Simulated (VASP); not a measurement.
Set up this calculation in VASP 6.6.1, as the native input.

- Task: single point
- Functional: PBE
- Dispersion: D3(BJ)
- Potentials or basis: VASP PAW PBE potentials, release 64 (Al, N)
- Cutoff: 520 eV
- k mesh: 9 × 9 × 1
- Occupations: gaussian, width 0.05 eV
- Spin: no spin polarisation
- Dipole correction: yes
- Further INCAR settings: ALGO = Normal; EDIFF = 1e-06; NBANDS = 16; NELMDL = -8

The structure of AlN lies in POSCAR:

```
AlN
1.0
    3.1210849907      0.0000000000      0.0000000000
   -1.5605424954      2.7029388893      0.0000000000
    0.0000000000      0.0000000000     17.5000000000
Al N
2 2
Direct
    0.3333333333      0.6666666667      0.2571428571
    1.0000000000      0.0000000000      0.5257142857
    0.6666666667      0.3333333333      0.2571428571
    0.6666666667      0.3333333333      0.5257142857
```

This cell differs from its parent crystal: layers slid over each other.

One way to write it, as run:

INCAR

```
PREC = Accurate ; ENCUT = 520
EDIFF = 1E-6 ; ISMEAR = 0
SIGMA = 0.05 ; LREAL = F
LASPH = T ; NELM = 120
ALGO = Normal ; ISIF = 2
LWAVE = F ; LCHARG = F
LDIPOL = T ; IDIPOL = 3
DIPOL = 0.5 0.5 0.391 ; GGA = PE
IVDW = 12 ; NBANDS = 16
GGA_COMPAT = F ; NELMDL = -8
```

KPOINTS

```
Automatic mesh
0
Gamma
  9 9 1
```

Potentials or basis: VASP PAW PBE potentials, release 64 (Al, N).

Launch:

```console
$ cat potpaw_PBE.64/Al/POTCAR potpaw_PBE.64/N/POTCAR > POTCAR
$ mpirun -np 1 vasp_std > vasp.out
```

Results of the run:

The largest force is 0.052 eV/Å, the band gap on the k mesh is 2.51 eV (least direct gap 3.27 eV) and the dispersion energy per atom is -0.111 eV.

Caveat: the cell differs from its parent crystal (layers slid over each other).

Run time: 42 s on 1 thread of Intel Xeon 8481C (shared host), peak memory 0.27 GiB.
